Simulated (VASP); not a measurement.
# InSb (Cmcm) in VASP: further runs

Runs on InSb. Level: PBE. Tasks: single point.

Everything below comes from runs of VASP 6.6.1. Logs are shortened: lines on timing, memory, paths and dates and some standing lists are left out, and cuts for length are marked.

## 1. The cell of the first run

The structure is orthorhombic, space group Cmcm (No. 63). Conventional cell: a = 6.150 Å, b = 6.150 Å, c = 6.150 Å, α = 90.00°, β = 90.00°, γ = 90.00°. In (site symmetry m2m) has 6 Sb at 3.05 to 3.10 Å and 2 In at 4.09 Å within 4.1 Å. Within 4.4 Å of Sb (site symmetry m2m) lie 6 In at 3.05 to 3.10 Å and 10 Sb at 4.12 to 4.36 Å.

## 2. Single point, PBE

INCAR reads:

```
SYSTEM = InSb
PREC = Accurate
ENCUT = 500
EDIFF = 1E-6
ISMEAR = 0
SIGMA = 0.15
LREAL = .FALSE.
LASPH = .TRUE.
NELM = 120
ALGO = Normal
ISIF = 2
LWAVE = .FALSE.
LCHARG = .FALSE.
GGA = PE
NBANDS = 26
GGA_COMPAT = .FALSE.
```

KPOINTS reads:

```
regular mesh
0
G
  10 10 8
  0 0 0
```

POSCAR reads:

```
InSb
1.0
    0.0000000000     -3.0751837968     -3.0751837968
    0.0000000000      3.0751837968     -3.0751837968
    6.1503675936      0.0000000000      0.0000000000
In Sb
2 2
Direct
    0.5312664238      0.4687335762      0.5000000000
   -0.0312664238      1.0312664238      0.0000000000
    0.4723136432      0.5276863568      0.0000000000
    0.0276863568     -0.0276863568      0.5000000000
```

Potentials or basis: VASP PAW PBE potentials, release 64 (In_d, Sb).

Started as:

```
cat potpaw_PBE.64/In_d/POTCAR potpaw_PBE.64/Sb/POTCAR > POTCAR
mpirun -np 1 vasp_std > vasp.out
```

OUTCAR:

```text
SYSTEM = InSb
   PREC = Accurate
   ENCUT = 500
   EDIFF = 1E-6
   ISMEAR = 0
   LREAL = .FALSE.
   LASPH = .TRUE.
   NELM = 120
   ISIF = 2
   GGA = PE

 ion  position               nearest neighbor table
   1  0.531  0.469  0.500-   4 3.05   4 3.08   4 3.08   3 3.10   3 3.10   4 3.10
   2  0.969  0.031  0.000-   3 3.05   3 3.08   3 3.08   4 3.10   4 3.10   3 3.10
   3  0.472  0.528  0.000-   2 3.05   2 3.08   2 3.08   1 3.10   1 3.10   2 3.10
   4  0.028  0.972  0.500-   1 3.05   1 3.08   1 3.08   2 3.10   2 3.10   1 3.10

  LATTYP: Found a simple tetragonal cell.
 ALAT       =     4.3489666322
 C/A-ratio  =     1.4142135624

  Lattice vectors:

 A1 = (   0.0000000000,  -3.0751837968,  -3.0751837968)
 A2 = (   0.0000000000,   3.0751837968,  -3.0751837968)
 A3 = (   6.1503675936,   0.0000000000,   0.0000000000)

Analysis of symmetry for initial positions (statically):
=====================================================================
 Subroutine PRICEL returns:
 Original cell was already a primitive cell.

 Routine SETGRP: Setting up the symmetry group for a
 simple tetragonal supercell.

 Subroutine GETGRP returns: Found  8 space group operations
 (whereof  4 operations were pure point group operations)
 out of a pool of 16 trial point group operations.

The static configuration has the point symmetry C_2v.
 The point group associated with its full space group is D_2h.

Analysis of symmetry for dynamics (positions and initial velocities):
=====================================================================
 Subroutine PRICEL returns:
 Original cell was already a primitive cell.

 Routine SETGRP: Setting up the symmetry group for a
 simple tetragonal supercell.

 Subroutine GETGRP returns: Found  8 space group operations
 (whereof  4 operations were pure point group operations)
 out of a pool of 16 trial point group operations.

The dynamic configuration has the point symmetry C_2v.
 The point group associated with its full space group is D_2h.

 Subroutine INISYM returns: Found  8 space group operations
 (whereof  4 operations are pure point group operations),
 and found     1 'primitive' translations

----------------------------------------------------------------------------------------

                                     Primitive cell

  volume of cell :     116.3250

  direct lattice vectors                    reciprocal lattice vectors
     0.000000000 -3.075183797 -3.075183797     0.000000000 -0.162591908 -0.162591908
     0.000000000  3.075183797 -3.075183797     0.000000000  0.162591908 -0.162591908
     6.150367594  0.000000000  0.000000000     0.162591908  0.000000000  0.000000000

  length of vectors
     4.348966632  4.348966632  6.150367594     0.229939681  0.229939681  0.162591908

  position of ions in fractional coordinates (direct lattice)
     0.531266424  0.468733576  0.500000000
     0.968733576  0.031266424  0.000000000
     0.472313643  0.527686357  0.000000000
     0.027686357  0.972313643  0.500000000

  ion indices of the primitive-cell ions
   primitive index   ion index
                 1           1
                 2           2
                 3           3
                 4           4

----------------------------------------------------------------------------------------

 KPOINTS: regular mesh

Automatic generation of k-mesh.
 Grid dimensions read from file:
 generate k-points for:   10   10    8

 Generating k-lattice:

  Cartesian coordinates                     Fractional coordinates (reciprocal lattice)
     0.000000000 -0.016259191 -0.016259191     0.100000000  0.000000000  0.000000000
     0.000000000  0.016259191 -0.016259191     0.000000000  0.100000000  0.000000000
     0.020323988  0.000000000  0.000000000     0.000000000  0.000000000  0.125000000

  Length of vectors
     0.022993968  0.022993968  0.020323988

  Shift w.r.t. Gamma in fractional coordinates (k-lattice)
     0.000000000  0.000000000  0.000000000

 Subroutine IBZKPT returns following result:
 ===========================================

 Found    155 irreducible k-points:

 Following reciprocal coordinates:
            Coordinates               Weight
  0.000000  0.000000  0.000000      1.000000
  0.100000  0.000000  0.000000      4.000000
  0.200000  0.000000  0.000000      4.000000
  0.300000  0.000000  0.000000      4.000000
  0.400000  0.000000  0.000000      4.000000
  0.500000  0.000000  0.000000      2.000000
[... 16 lines left out ...]
  0.300000  0.300000  0.000000      2.000000
 -0.300000  0.300000  0.000000      2.000000
 [... further k-points ...]
   k-points           NKPTS =    155   k-points in BZ     NKDIM =    155   number of bands    NBANDS=     26
   number of dos      NEDOS =    301   number of ions     NIONS =      4
   total plane-waves  NPLWV =  49152
   dimension x,y,z NGX =    32 NGY =   32 NGZ =   48
   dimension x,y,z NGXF=    64 NGYF=   64 NGZF=   96
   ions per type =               2   2
   NGX,Y,Z   is equivalent  to a cutoff of  12.23, 12.23, 12.97 a.u.
   NGXF,Y,Z  is equivalent  to a cutoff of  24.46, 24.46, 25.95 a.u.
 SYSTEM =  InSb
   PREC   = accura    normal or accurate (medium, high low for compatibility)
   ISTART =      0    job   : 0-new  1-cont  2-samecut
   ICHARG =      2    charge: 1-file 2-atom 10-const
   ISPIN  =      1    spin polarized calculation?
   LNONCOLLINEAR =      F non collinear calculations
   LSORBIT =      F    spin-orbit coupling
   LASPH  =      T    aspherical Exc in radial PAW
   ENCUT  =  500.0 eV  36.75 Ry    6.06 a.u.   7.93  7.93 11.21*2*pi/ulx,y,z
   NELM   =    120;   NELMIN=  2; NELMDL= -5     # of ELM steps
   EDIFF  = 0.1E-05   stopping-criterion for ELM
   LREAL  =      F    real-space projection
   EDIFFG = 0.1E-04   stopping-criterion for IOM
   NSW    =      0    number of steps for IOM
   IBRION =     -1    ionic relax: 0-MD 1-quasi-New 2-CG
   NFREE  =      0    steps in history (QN), initial steepest desc. (CG)
   ISIF   =      2    stress and relaxation
   ISYM   =      2    0-nonsym 1-usesym 2-fastsym
   POTIM  = 0.5000    time-step for ionic-motion
   TEBEG  =    0.0;   TEEND  =   0.0 temperature during run
   PSTRESS=    0.0 pullay stress
   NELECT =      36.0000    total number of electrons
   NUPDOWN=      -1.0000    fix difference up-down
   EMIN   =  10.00;   EMAX   =-10.00  energy-range for DOS
   EFERMI =   0.00;   METHOD = LEGACY
   ISMEAR =     0;   SIGMA  =   0.15  broadening in eV -4-tet -1-fermi 0-gaus
   EFERMI_NEDOS =   21; number of points for ismear=-14 and -15
   IALGO  =     38    algorithm
   IMIX   =      4    mixing-type and parameters
     AMIX     =   0.40;   BMIX     =  1.00
     AMIX_MAG =   1.60;   BMIX_MAG =  1.00
  volume/ion in A,a.u.               =      29.08       196.25
  Fermi-wavevector in a.u.,A,eV,Ry     =   1.107349  2.092587 16.683766  1.226222
  Thomas-Fermi vector in A             =   2.243862
   LORBIT       =      0    0 simple, 1 ext, 2 COOP (PROOUT), +10 PAW based schemes
   GGA     = PE    functional components
   LHFCALC =     F    Hartree Fock is set to
   AEXX    =    0.0000 exact exchange contribution
   IVDW    =     0    specifies the selected vdW correction
   LEPSILON=     F    determine dielectric tensor
   LRPA    =     F    only Hartree local field effects (RPA)
 non-spin polarized calculation
 Gauss-broadening in eV      SIGMA  =   0.15
  energy-cutoff  :      500.00
  volume of cell :      116.33
 maximum number of plane-waves:      2984
   NGX = 15   NGY = 15   NGZ = 23

 number of electron      35.9999982 magnetization

 Free energy of the ion-electron system (eV)
  ---------------------------------------------------
  ext. energy  EPLUGINS =         0.00000000
  ---------------------------------------------------
  free energy    TOTEN  =       -13.33104464 eV

  energy without entropy =      -13.29961640  energy(sigma->0) =      -13.31533052

 E-fermi :   6.5764     XC(G=0):  -9.7070

 val. band max:        6.5603749047   @ k =  -0.3000   0.4000   0.2500
 cond. band min:       6.5776372776   @ k =  -0.1000   0.1000   0.3750
 fundamental gap:      0.0172623730
 Fermi energy:         6.5764279318

 k-point     1 :       0.0000    0.0000    0.0000
  band No.  band energies     occupation
      1      -7.9578      2.00000
      2      -7.8411      2.00000
      3      -7.8381      2.00000
      4      -7.8307      2.00000
      5      -7.8234      2.00000
      6      -7.8197      2.00000
[... 18 lines left out ...]
     25      12.6255      0.00000
     26      12.7542      0.00000

 k-point     2 :       0.1000    0.0000    0.0000
  band No.  band energies     occupation
      1      -7.9526      2.00000
      2      -7.8430      2.00000
      3      -7.8397      2.00000
      4      -7.8280      2.00000
      5      -7.8265      2.00000
      6      -7.8195      2.00000
[... 18 lines left out ...]
     25      12.6268      0.00000
     26      12.8384      0.00000

 k-point     3 :       0.2000    0.0000    0.0000
  band No.  band energies     occupation
      1      -7.9382      2.00000
      2      -7.8494      2.00000
      3      -7.8451      2.00000
      4      -7.8333      2.00000
      5      -7.8208      2.00000
      6      -7.8189      2.00000
[... 18 lines left out ...]
     25      12.8118      0.00000
     26      12.9895      0.00000

 k-point     4 :       0.3000    0.0000    0.0000
  band No.  band energies     occupation
      1      -7.9188      2.00000
      2      -7.8575      2.00000
      3      -7.8552      2.00000
      4      -7.8408      2.00000
      5      -7.8179      2.00000
      6      -7.8111      2.00000
[... 18 lines left out ...]
     25      11.9792      0.00000
     26      13.1092      0.00000
[... 496 lines left out ...]
      1      -7.9179      2.00000
      2      -7.9127      2.00000
      3      -7.8427      2.00000
      4      -7.8369      2.00000
      5      -7.8253      2.00000
      6      -7.8160      2.00000
[... 18 lines left out ...]
     25      13.4069      0.00000
     26      13.6279      0.00000

 k-point    23 :       0.3000    0.3000    0.0000
  band No.  band energies     occupation
      1      -7.9318      2.00000
      2      -7.9128      2.00000
      3      -7.8410      2.00000
      4      -7.8320      2.00000
      5      -7.8275      2.00000
      6      -7.8109      2.00000
[... 18 lines left out ...]
     25      13.4990      0.00000
     26      13.7246      0.00000

 k-point    24 :      -0.3000    0.3000    0.0000
  band No.  band energies     occupation
      1      -7.9312      2.00000
      2      -7.9112      2.00000
      3      -7.8449      2.00000
      4      -7.8252      2.00000
      5      -7.8232      2.00000
      6      -7.8203      2.00000
[... 18 lines left out ...]
     25      13.5486      0.00000
     26      13.7852      0.00000

 [... further k-points ...]

------------------------ aborting loop because EDIFF is reached ----------------------------------------

  FORCE on cell =-STRESS in cart. coord.  units (eV):
  Direction    XX          YY          ZZ          XY          YZ          ZX
  --------------------------------------------------------------------------------------
  -------------------------------------------------------------------------------------
  Total       -0.4083533      0.1645926     -0.1716948      0.0000000      0.0000000      0.0000000
  in kB       -5.6243637      2.2669799     -2.3648011      0.0000000      0.0000000      0.0000000
  external PRESSURE =      -1.9073950 kB  Pullay stress =       0.0000000 kB

 VOLUME and BASIS-vectors are now :
 -----------------------------------------------------------------------------
  energy-cutoff  :      500.00
  volume of cell :      116.33
      direct lattice vectors                 reciprocal lattice vectors
     0.000000000 -3.075183797 -3.075183797     0.000000000 -0.162591908 -0.162591908
     0.000000000  3.075183797 -3.075183797     0.000000000  0.162591908 -0.162591908
     6.150367594  0.000000000  0.000000000     0.162591908  0.000000000  0.000000000

 POSITION                                       TOTAL-FORCE (eV/Angst)
 -----------------------------------------------------------------------------------
      3.07518     -0.19230     -3.07518         0.000000      0.019137      0.000000
      0.00000     -2.88288     -3.07518         0.000000     -0.019137      0.000000
      0.00000      0.17028     -3.07518         0.000000     -0.001768      0.000000
      3.07518      2.90490     -3.07518         0.000000      0.001768      0.000000
 -----------------------------------------------------------------------------------
    total drift:                               -0.000000     -0.000000      0.000000

  FREE ENERGIE OF THE ION-ELECTRON SYSTEM (eV)
  ---------------------------------------------------
  free  energy   TOTEN  =       -13.3310446396 eV

  energy  without entropy=      -13.2996163952  energy(sigma->0) =      -13.31533052
```

Wall time 3 min (1 thread of Oxide Virtual Turin-like, shared host); peak memory 0.46 GiB.

What came out:

- Free energy: -13.3310 eV
- Pressure: -0.2 GPa
- Largest force: 0.019 eV/Å
- Band gap on the k mesh: zero (bands 18 and 19 overlap by 2.63 eV)

Forces in eV/Å, atoms in the order of the input:
```
In   0.000  0.019  0.000
In   0.000 -0.019  0.000
Sb   0.000 -0.002  0.000
Sb   0.000  0.002  0.000
```

Stress tensor (GPa, compression positive):
```
-0.56  0.00  0.00
 0.00  0.23  0.00
 0.00  0.00 -0.24
```

Levels at points of the mesh, in eV from the Fermi level:
| k point | band 15 | band 16 | band 17 | band 18 | band 19 | band 20 | band 21 | band 22 |
| --- | --- | --- | --- | --- | --- | --- | --- | --- |
| (0.00, 0.00, 0.00) | -2.18 | -2.03 | -0.51 | -0.14 | -0.05 | 0.07 | 3.33 | 5.80 |
| (0.50, 0.00, 0.00) | -2.60 | -2.46 | -0.06 | 0.11 | 1.36 | 1.43 | 3.20 | 3.47 |
| (0.50, 0.50, 0.00) | -3.37 | -3.24 | -2.11 | -2.09 | -2.08 | -1.97 | 2.97 | 3.24 |
| (0.00, 0.00, 0.50) | -1.29 | -1.29 | -1.22 | -1.22 | 0.16 | 0.16 | 4.06 | 4.06 |
| (0.50, 0.00, 0.50) | 0.27 | 0.27 | 0.31 | 0.31 | 2.16 | 2.16 | 2.47 | 2.47 |
| (0.50, 0.50, 0.50) | -3.52 | -3.52 | -3.46 | -3.46 | 1.85 | 1.85 | 3.33 | 3.33 |

Caveat: spin-orbit coupling is left out, which moves the levels of the heavy elements.

## 3. Single point, PBE (atoms displaced along a vibrational mode)

INCAR reads:

```
SYSTEM = InSb
PREC = Accurate
ENCUT = 500
EDIFF = 1E-6
ISMEAR = 0
SIGMA = 0.15
LREAL = .False.
LASPH = .True.
NELM = 120
ALGO = Normal
ISIF = 2
LWAVE = .False.
LCHARG = .True.
GGA = PE
LELF = .True.
LVHAR = .True.
NBANDS = 26
GGA_COMPAT = .False.
```

KPOINTS reads:

```
Automatic mesh
0
Gamma
  10 10 8
  0 0 0
```

POSCAR reads:

```
InSb
1.0
    0.0000000000     -3.0751837968     -3.0751837968
    0.0000000000      3.0751837968     -3.0751837968
    6.1503675936      0.0000000000      0.0000000000
In Sb
2 2
Direct
    0.5625491069      0.4374508931      0.5000000000
   -0.0625491069      1.0625491069      0.0000000000
    0.4446128890      0.5553871110      0.0000000000
    0.0553871110     -0.0553871110      0.5000000000
```

Potentials or basis: VASP PAW PBE potentials, release 64 (In_d, Sb).

Started as:

```
cat potpaw_PBE.64/In_d/POTCAR potpaw_PBE.64/Sb/POTCAR > POTCAR
mpirun -np 1 vasp_std > vasp.out
```

Run time: 3.3 min. Hardware: 1 thread of Oxide Virtual Turin-like, shared host; peak memory 0.46 GiB.

Results (log left out):

- Free energy: -13.3112 eV
- Pressure: -0.5 GPa
- Largest force: 0.071 eV/Å
- Band gap on the k mesh: zero (bands 18 and 19 overlap by 2.67 eV)

Forces on the atoms (eV/Å):
```
In   0.000  0.071  0.000
In   0.000 -0.071  0.000
Sb   0.000 -0.021  0.000
Sb   0.000  0.021  0.000
```

Stress tensor (GPa, compression positive):
```
-1.68  0.00  0.00
 0.00  0.83  0.00
 0.00  0.00 -0.66
```

Levels at points of the mesh, in eV from the Fermi level:
| k point | band 14 | band 15 | band 16 | band 17 | band 18 | band 19 | band 20 | band 21 | band 22 | band 23 |
| --- | --- | --- | --- | --- | --- | --- | --- | --- | --- | --- |
| (0.00, 0.00, 0.00) | -3.24 | -2.46 | -1.91 | -0.47 | -0.43 | -0.11 | 0.38 | 3.53 | 4.93 | 5.73 |
| (0.50, 0.00, 0.00) | -4.86 | -2.62 | -2.31 | -0.17 | 0.15 | 1.32 | 1.42 | 3.09 | 3.49 | 4.04 |
| (0.50, 0.50, 0.00) | -4.39 | -3.43 | -3.04 | -2.19 | -2.14 | -2.09 | -1.67 | 2.25 | 3.19 | 7.95 |
| (0.00, 0.00, 0.50) | -3.20 | -1.47 | -1.47 | -1.23 | -1.23 | 0.08 | 0.08 | 3.93 | 3.93 | 4.93 |
| (0.50, 0.00, 0.50) | -6.35 | 0.11 | 0.11 | 0.24 | 0.24 | 2.11 | 2.11 | 2.45 | 2.45 | 2.57 |
| (0.50, 0.50, 0.50) | -4.81 | -3.72 | -3.72 | -3.49 | -3.49 | 1.69 | 1.69 | 3.38 | 3.38 | 6.16 |

Caveat: the cell differs from its parent crystal (atoms displaced along a vibrational mode); spin-orbit coupling is left out, which moves the levels of the heavy elements.
